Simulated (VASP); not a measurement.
Cu3N, 4 atoms in the cell. The structure is cubic, space group Pm-3m (No. 221). Conventional cell: a = 3.857 Å, b = 3.857 Å, c = 3.857 Å, α = 90.00°, β = 90.00°, γ = 90.00°. Within 2.6 Å of Cu (site symmetry 4/mmm) lie 2 N at 1.93 Å. Within 2.6 Å of N (site symmetry m-3m) lie 6 Cu at 1.93 Å.  This cell differs from its parent crystal: volume scaled by 1.04.

```yaml
Program: VASP 6.6.1
Task: single point
Functional: PBEsol
Potentials_or_basis: VASP PAW PBE potentials, release 64 (Cu, N)
Cutoff: 600 eV
k_mesh: 7 × 7 × 7
Occupations: fermi-dirac, width 0.05 eV
Spin: no spin polarisation
Dipole_correction: no
Further_INCAR_settings: ALGO = Normal; EDIFF = 1e-06; NBANDS = 27
```

Potentials or basis: VASP PAW PBE potentials, release 64 (Cu, N).

Run with:

```console
$ cat potpaw_PBE.64/Cu/POTCAR potpaw_PBE.64/N/POTCAR > POTCAR
$ mpirun -np 1 vasp_std > vasp.out
```

Hardware: 1 thread of AMD EPYC 7R13, with other jobs on the host.

How long does it take, and how much memory?

Wall time 67 s on 1 thread of AMD EPYC 7R13, on a shared host, peak memory 0.16 GiB. Counts: scf iterations 14, k points 20.
